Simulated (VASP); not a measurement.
Write the native input for VASP 6.6.1 that does the following.

```
Task                   : single point
Functional             : PBE
Potentials or basis    : VASP PAW PBE potentials, release 64 (Ni, Sb)
Cutoff                 : 520 eV
k mesh                 : 12 × 12 × 10
Occupations            : gaussian, width 0.1 eV
Spin                   : no spin polarisation
Dipole correction      : no
Further INCAR settings : ALGO = Normal; EDIFF = 1e-06; NBANDS = 23
```

The structure of NiSb lies in POSCAR:

```
NiSb
1.0
    3.9760303023      0.0000000000      0.0000000000
   -1.9880151512      3.4433432480      0.0000000000
    0.0000000000      0.0000000000      5.1570444306
Ni Sb
2 2
Direct
    0.0000000000      0.0000000000      0.0000000000
    0.0000000000      0.0000000000      0.5000000000
    0.3333333333      0.6666666667      0.2500000000
    0.6666666667      0.3333333333      0.7500000000
```

These files were run (other wordings do the same):

INCAR

```
ALGO = Normal
EDIFF = 1E-6
ENCUT = 520
GGA = PE
ISIF = 2
ISMEAR = 0
LASPH = True
LCHARG = False
LREAL = False
LWAVE = False
NBANDS = 23
NELM = 100
PREC = Accurate
SIGMA = 0.1
```

KPOINTS

```
k-points
0
Gamma
  12 12 10
```

Potentials or basis: VASP PAW PBE potentials, release 64 (Ni, Sb).

Launch:

```bash
$ cat potpaw_PBE.64/Ni/POTCAR potpaw_PBE.64/Sb/POTCAR > POTCAR
$ mpirun -np 1 vasp_std > vasp.out
```

It gave:

| Item | Value |
| --- | --- |
| Pressure | -0.2 GPa |
| Band gap on the k mesh | zero (bands 15 and 16 overlap by 3.22 eV) |

Caveat: spin-orbit coupling is left out, which moves the levels of the heavy elements.

Wall time 3.8 min on 1 thread of Intel(R) Xeon(R) Platinum 8259CL CPU @ 2.50GHz (Skylake/Cascade Lake), on a shared host, peak memory 0.3 GiB.
